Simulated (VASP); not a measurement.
# LaBi2ClO4 (P4/mmm) in VASP: single point with LDA

Aim: the single point of LaBi2ClO4 with LDA.

Program: VASP 6.6.1. These are calculated values, not measurements. Logs are shortened: lines on timing, memory, paths and dates and some standing lists are left out, and cuts for length are marked.

## (1) The cell of the first run

The structure is tetragonal, space group P4/mmm (No. 123). Conventional cell: a = 3.989 Å, b = 3.989 Å, c = 9.333 Å, α = 90.00°, β = 90.00°, γ = 90.00°. Within 3.3 Å of La (site symmetry 4/mmm) lie 8 O at 2.50 Å. Bi (site symmetry 4mm) has 4 O at 2.27 Å within 3.0 Å. Within 4.7 Å of Cl (site symmetry 4/mmm) lie 8 Bi at 3.50 Å and 8 O at 3.73 Å and 4 Cl at 3.99 Å and 2 La at 4.67 Å. O (site symmetry 2mm) has 2 Bi at 2.27 Å and 2 La at 2.50 Å and 5 O at 2.82 to 3.02 Å within 3.1 Å.

## (2) Single point, LDA

File INCAR:

```
PREC     = Accurate       # precision mode
ENCUT    = 520            # plane-wave cutoff, eV
EDIFF    = 1E-6           # SCF threshold, eV
ISMEAR   = 0              # smearing method
SIGMA    = 0.01           # smearing width, eV
LREAL    = F              # projectors in reciprocal space
LASPH    = T              # aspherical terms in the spheres
NELM     = 100            # most SCF steps
ALGO     = Normal         # electronic algorithm
ISIF     = 2              # what is computed and relaxed
LWAVE    = F              # write WAVECAR
LCHARG   = F              # write CHGCAR
GGA      = CA             # functional
NBANDS   = 46             # bands
```

File KPOINTS:

```
Automatic mesh
0
Gamma
  4 4 2
```

File POSCAR:

```
LaBi2ClO4
1.0
    3.9888970000      0.0000000000      0.0000000000
    0.0000000000      3.9888970000      0.0000000000
    0.0000000000      0.0000000000      9.3331850000
La Bi Cl O
1 2 1 4
Direct
    0.0000000000      0.0000000000      0.0000000000
    0.5000000000      0.5000000000      0.2783770000
    0.5000000000      0.5000000000      0.7216230000
    0.0000000000      0.0000000000      0.5000000000
    0.0000000000      0.5000000000      0.1616560000
    0.0000000000      0.5000000000      0.8383440000
    0.5000000000      0.0000000000      0.1616560000
    0.5000000000      0.0000000000      0.8383440000
```

Potentials or basis: VASP PAW LDA potentials, release 64 (La, Bi_d, Cl, O).

Command:

```bash
> cat potpaw_LDA.64/La/POTCAR potpaw_LDA.64/Bi_d/POTCAR potpaw_LDA.64/Cl/POTCAR potpaw_LDA.64/O/POTCAR > POTCAR
> mpirun -np 1 vasp_std > vasp.out
```

OUTCAR:

```text
PREC = Accurate
   ENCUT = 520
   EDIFF = 1E-6
   ISMEAR = 0
   LREAL = F
   LASPH = T
   NELM = 100
   ISIF = 2
   GGA = CA

 ion  position               nearest neighbor table
   1  0.000  0.000  0.000-   5 2.50   6 2.50   7 2.50   8 2.50   5 2.50   6 2.50   7 2.50   8 2.50

   2  0.500  0.500  0.278-   5 2.27   7 2.27   7 2.27   5 2.27
   3  0.500  0.500  0.722-   6 2.27   8 2.27   8 2.27   6 2.27
   4  0.000  0.000  0.500-
   5  0.000  0.500  0.162-   2 2.27   2 2.27   1 2.50   1 2.50
   6  0.000  0.500  0.838-   3 2.27   3 2.27   1 2.50   1 2.50
   7  0.500  0.000  0.162-   2 2.27   2 2.27   1 2.50   1 2.50
   8  0.500  0.000  0.838-   3 2.27   3 2.27   1 2.50   1 2.50

  LATTYP: Found a simple tetragonal cell.
 ALAT       =     3.9888970000
 C/A-ratio  =     2.3397909247

  Lattice vectors:

 A1 = (   3.9888970000,   0.0000000000,   0.0000000000)
 A2 = (   0.0000000000,   3.9888970000,   0.0000000000)
 A3 = (   0.0000000000,   0.0000000000,   9.3331850000)

Analysis of symmetry for initial positions (statically):
=====================================================================
 Subroutine PRICEL returns:
 Original cell was already a primitive cell.

 Routine SETGRP: Setting up the symmetry group for a
 simple tetragonal supercell.

 Subroutine GETGRP returns: Found 16 space group operations
 (whereof 16 operations were pure point group operations)
 out of a pool of 16 trial point group operations.

The static configuration has the point symmetry D_4h.

Analysis of symmetry for dynamics (positions and initial velocities):
=====================================================================
 Subroutine PRICEL returns:
 Original cell was already a primitive cell.

 Routine SETGRP: Setting up the symmetry group for a
 simple tetragonal supercell.

 Subroutine GETGRP returns: Found 16 space group operations
 (whereof 16 operations were pure point group operations)
 out of a pool of 16 trial point group operations.

The dynamic configuration has the point symmetry D_4h.

 Subroutine INISYM returns: Found 16 space group operations
 (whereof 16 operations are pure point group operations),
 and found     1 'primitive' translations

----------------------------------------------------------------------------------------

                                     Primitive cell

  volume of cell :     148.5031

  direct lattice vectors                    reciprocal lattice vectors
     3.988897000  0.000000000  0.000000000     0.250695869  0.000000000  0.000000000
     0.000000000  3.988897000  0.000000000     0.000000000  0.250695869  0.000000000
     0.000000000  0.000000000  9.333185000     0.000000000  0.000000000  0.107144560

  length of vectors
     3.988897000  3.988897000  9.333185000     0.250695869  0.250695869  0.107144560

  position of ions in fractional coordinates (direct lattice)
     0.000000000  0.000000000  0.000000000
     0.500000000  0.500000000  0.278377000
     0.500000000  0.500000000  0.721623000
     0.000000000  0.000000000  0.500000000
     0.000000000  0.500000000  0.161656000
     0.000000000  0.500000000  0.838344000
     0.500000000  0.000000000  0.161656000
     0.500000000  0.000000000  0.838344000

  ion indices of the primitive-cell ions
   primitive index   ion index
                 1           1
                 2           2
                 3           3
                 4           4
                 5           5
                 6           6
                 7           7
                 8           8

----------------------------------------------------------------------------------------

 KPOINTS: Automatic mesh

Automatic generation of k-mesh.
 Grid dimensions read from file:
 generate k-points for:    4    4    2

 Generating k-lattice:

  Cartesian coordinates                     Fractional coordinates (reciprocal lattice)
     0.062673967  0.000000000  0.000000000     0.250000000  0.000000000  0.000000000
     0.000000000  0.062673967  0.000000000     0.000000000  0.250000000  0.000000000
     0.000000000  0.000000000  0.053572280     0.000000000  0.000000000  0.500000000

  Length of vectors
     0.062673967  0.062673967  0.053572280

  Shift w.r.t. Gamma in fractional coordinates (k-lattice)
     0.000000000  0.000000000  0.000000000

 Subroutine IBZKPT returns following result:
 ===========================================

 Found     12 irreducible k-points:

 Following reciprocal coordinates:
            Coordinates               Weight
  0.000000  0.000000  0.000000      1.000000
  0.250000  0.000000  0.000000      4.000000
  0.500000  0.000000  0.000000      2.000000
  0.250000  0.250000  0.000000      4.000000
  0.500000  0.250000  0.000000      4.000000
  0.500000  0.500000  0.000000      1.000000
  0.000000  0.000000  0.500000      1.000000
  0.250000  0.000000  0.500000      4.000000
  0.500000  0.000000  0.500000      2.000000
  0.250000  0.250000  0.500000      4.000000
  0.500000  0.250000  0.500000      4.000000
  0.500000  0.500000  0.500000      1.000000
   k-points           NKPTS =     12   k-points in BZ     NKDIM =     12   number of bands    NBANDS=     46
   number of dos      NEDOS =    301   number of ions     NIONS =      8
   total plane-waves  NPLWV =  63000
   dimension x,y,z NGX =    30 NGY =   30 NGZ =   70
   dimension x,y,z NGXF=    60 NGYF=   60 NGZF=  140
   ions per type =               1   2   1   4
   NGX,Y,Z   is equivalent  to a cutoff of  12.50, 12.50, 12.47 a.u.
   NGXF,Y,Z  is equivalent  to a cutoff of  25.01, 25.01, 24.94 a.u.
 SYSTEM =  unknown system
   PREC   = accura    normal or accurate (medium, high low for compatibility)
   ISTART =      0    job   : 0-new  1-cont  2-samecut
   ICHARG =      2    charge: 1-file 2-atom 10-const
   ISPIN  =      1    spin polarized calculation?
   LNONCOLLINEAR =      F non collinear calculations
   LSORBIT =      F    spin-orbit coupling
   LASPH  =      T    aspherical Exc in radial PAW
   ENCUT  =  520.0 eV  38.22 Ry    6.18 a.u.   7.42  7.42 17.35*2*pi/ulx,y,z
   NELM   =    100;   NELMIN=  2; NELMDL= -5     # of ELM steps
   EDIFF  = 0.1E-05   stopping-criterion for ELM
   LREAL  =      F    real-space projection
   EDIFFG = 0.1E-04   stopping-criterion for IOM
   NSW    =      0    number of steps for IOM
   IBRION =     -1    ionic relax: 0-MD 1-quasi-New 2-CG
   NFREE  =      0    steps in history (QN), initial steepest desc. (CG)
   ISIF   =      2    stress and relaxation
   ISYM   =      2    0-nonsym 1-usesym 2-fastsym
   POTIM  = 0.5000    time-step for ionic-motion
   TEBEG  =    0.0;   TEEND  =   0.0 temperature during run
   PSTRESS=    0.0 pullay stress
   NELECT =      72.0000    total number of electrons
   NUPDOWN=      -1.0000    fix difference up-down
   EMIN   =  10.00;   EMAX   =-10.00  energy-range for DOS
   EFERMI =   0.00;   METHOD = LEGACY
   ISMEAR =     0;   SIGMA  =   0.01  broadening in eV -4-tet -1-fermi 0-gaus
   EFERMI_NEDOS =   21; number of points for ismear=-14 and -15
   IALGO  =     38    algorithm
   IMIX   =      4    mixing-type and parameters
     AMIX     =   0.40;   BMIX     =  1.00
     AMIX_MAG =   1.60;   BMIX_MAG =  1.00
  volume/ion in A,a.u.               =      18.56       125.27
  Fermi-wavevector in a.u.,A,eV,Ry     =   1.286097  2.430371 22.504665  1.654046
  Thomas-Fermi vector in A             =   2.418192
   LORBIT       =      0    0 simple, 1 ext, 2 COOP (PROOUT), +10 PAW based schemes
   GGA     = CA    functional components
   LHFCALC =     F    Hartree Fock is set to
   AEXX    =    0.0000 exact exchange contribution
   IVDW    =     0    specifies the selected vdW correction
   LEPSILON=     F    determine dielectric tensor
   LRPA    =     F    only Hartree local field effects (RPA)
 non-spin polarized calculation
 Gauss-broadening in eV      SIGMA  =   0.01
  energy-cutoff  :      520.00
  volume of cell :      148.50
 maximum number of plane-waves:      4042
 NGX is ok and might be reduce to    30

 number of electron      72.0000009 magnetization

 Free energy of the ion-electron system (eV)
  ---------------------------------------------------
  ext. energy  EPLUGINS =         0.00000000
  ---------------------------------------------------
  free energy    TOTEN  =       -56.05498091 eV

  energy without entropy =      -56.05498091  energy(sigma->0) =      -56.05498091

 E-fermi :   4.3499     XC(G=0): -10.4281

 val. band max:        4.2744626544   @ k =   0.5000   0.0000   0.5000
 cond. band min:       5.4605893859   @ k =   0.0000   0.0000   0.0000
 fundamental gap:      1.1861267315
 Fermi energy:         4.3499235898

 k-point     1 :       0.0000    0.0000    0.0000
  band No.  band energies     occupation
      1     -25.0257      2.00000
      2     -17.5795      2.00000
      3     -17.5777      2.00000
      4     -17.5045      2.00000
      5     -17.4933      2.00000
      6     -17.4791      2.00000
[... 38 lines left out ...]
     45       9.9807      0.00000
     46       9.9807      0.00000

 k-point     2 :       0.2500    0.0000    0.0000
  band No.  band energies     occupation
      1     -24.9949      2.00000
      2     -17.5631      2.00000
      3     -17.5606      2.00000
      4     -17.5130      2.00000
      5     -17.5087      2.00000
      6     -17.4780      2.00000
[... 38 lines left out ...]
     45       9.8895      0.00000
     46       9.9967      0.00000

 k-point     3 :       0.5000    0.0000    0.0000
  band No.  band energies     occupation
      1     -24.9636      2.00000
      2     -17.5592      2.00000
      3     -17.5565      2.00000
      4     -17.5263      2.00000
      5     -17.5205      2.00000
      6     -17.4769      2.00000
[... 38 lines left out ...]
     45       9.7470      0.00000
     46       9.7516      0.00000

 k-point     4 :       0.2500    0.2500    0.0000
  band No.  band energies     occupation
      1     -24.9644      2.00000
      2     -17.5567      2.00000
      3     -17.5509      2.00000
      4     -17.5247      2.00000
      5     -17.5234      2.00000
      6     -17.4812      2.00000
[... 332 lines left out ...]
     45       9.7753      0.00000
     46       9.8356      0.00000

 k-point    11 :       0.5000    0.2500    0.5000
  band No.  band energies     occupation
      1     -24.9334      2.00000
      2     -17.5598      2.00000
      3     -17.5561      2.00000
      4     -17.5369      2.00000
      5     -17.5357      2.00000
      6     -17.4764      2.00000
[... 38 lines left out ...]
     45       9.7253      0.00000
     46       9.8051      0.00000

 k-point    12 :       0.5000    0.5000    0.5000
  band No.  band energies     occupation
      1     -24.9028      2.00000
      2     -17.5596      2.00000
      3     -17.5596      2.00000
      4     -17.5567      2.00000
      5     -17.5567      2.00000
      6     -17.4696      2.00000
[... 38 lines left out ...]
     45       9.6223      0.00000
     46       9.7634      0.00000

------------------------ aborting loop because EDIFF is reached ----------------------------------------

  FORCE on cell =-STRESS in cart. coord.  units (eV):
  Direction    XX          YY          ZZ          XY          YZ          ZX
  --------------------------------------------------------------------------------------
  -------------------------------------------------------------------------------------
  Total       -6.6207062     -6.6207062     -5.8953644      0.0000000      0.0000000     -0.0000000
  in kB      -71.4297907    -71.4297907    -63.6041886      0.0000000      0.0000000     -0.0000000
  external PRESSURE =     -68.8212567 kB  Pullay stress =       0.0000000 kB

 VOLUME and BASIS-vectors are now :
 -----------------------------------------------------------------------------
  energy-cutoff  :      520.00
  volume of cell :      148.50
      direct lattice vectors                 reciprocal lattice vectors
     3.988897000  0.000000000  0.000000000     0.250695869  0.000000000  0.000000000
     0.000000000  3.988897000  0.000000000     0.000000000  0.250695869  0.000000000
     0.000000000  0.000000000  9.333185000     0.000000000  0.000000000  0.107144560

 POSITION                                       TOTAL-FORCE (eV/Angst)
 -----------------------------------------------------------------------------------
      0.00000      0.00000      0.00000         0.000000      0.000000      0.000000
      1.99445      1.99445      2.59814        -0.000000     -0.000000     -0.503883
      1.99445      1.99445      6.73504         0.000000      0.000000      0.503883
      0.00000      0.00000      4.66659         0.000000      0.000000      0.000000
      0.00000      1.99445      1.50877         0.000000      0.000000      0.105260
      0.00000      1.99445      7.82442         0.000000      0.000000     -0.105260
      1.99445      0.00000      1.50877         0.000000      0.000000      0.105260
      1.99445      0.00000      7.82442         0.000000      0.000000     -0.105260
 -----------------------------------------------------------------------------------
    total drift:                                0.000000      0.000000     -0.000000

  FREE ENERGIE OF THE ION-ELECTRON SYSTEM (eV)
  ---------------------------------------------------
  free  energy   TOTEN  =       -56.0549809069 eV

  energy  without entropy=      -56.0549809069  energy(sigma->0) =      -56.05498091
```

Wall time 1.8 min (1 thread of Intel Xeon (Emerald Rapids), shared host); peak memory 0.25 GiB.

What came out:

```
Free energy            : -56.0550 eV
Pressure               : -6.9 GPa
Largest force          : 0.504 eV/Å
Band gap on the k mesh : 1.19 eV (least direct gap 1.55 eV)
```

Forces in eV/Å, atoms in the order of the input:
```
La   0.000  0.000  0.000
Bi   0.000  0.000 -0.504
Bi   0.000  0.000  0.504
Cl   0.000  0.000  0.000
O    0.000  0.000  0.105
O    0.000  0.000 -0.105
O    0.000  0.000  0.105
O    0.000  0.000 -0.105
```

Levels at points of the mesh, in eV from the valence-band top:
| k point | band 32 | band 33 | band 34 | band 35 | band 36 | band 37 | band 38 | band 39 | band 40 | band 41 |
| --- | --- | --- | --- | --- | --- | --- | --- | --- | --- | --- |
| (0.00, 0.00, 0.00) | -0.99 | -0.92 | -0.38 | -0.36 | -0.36 | 1.19 | 3.42 | 5.32 | 5.32 | 5.34 |
| (0.50, 0.00, 0.00) | -0.97 | -0.69 | -0.52 | -0.31 | -0.22 | 3.22 | 4.31 | 5.05 | 5.08 | 5.10 |
| (0.50, 0.50, 0.00) | -0.89 | -0.65 | -0.57 | -0.38 | -0.17 | 3.85 | 3.97 | 3.97 | 4.89 | 4.89 |
| (0.00, 0.00, 0.50) | -0.95 | -0.93 | -0.51 | -0.38 | -0.38 | 1.49 | 2.98 | 5.27 | 5.27 | 5.34 |
| (0.50, 0.00, 0.50) | -0.89 | -0.78 | -0.53 | -0.50 | 0.00 | 3.76 | 4.55 | 4.60 | 4.61 | 5.31 |
| (0.50, 0.50, 0.50) | -1.22 | -0.65 | -0.57 | -0.38 | -0.17 | 4.02 | 4.02 | 4.58 | 4.77 | 4.84 |

Caveat: the cell stands under tension; spin-orbit coupling is left out, which moves the levels of the heavy elements. A k mesh can miss the band edges.
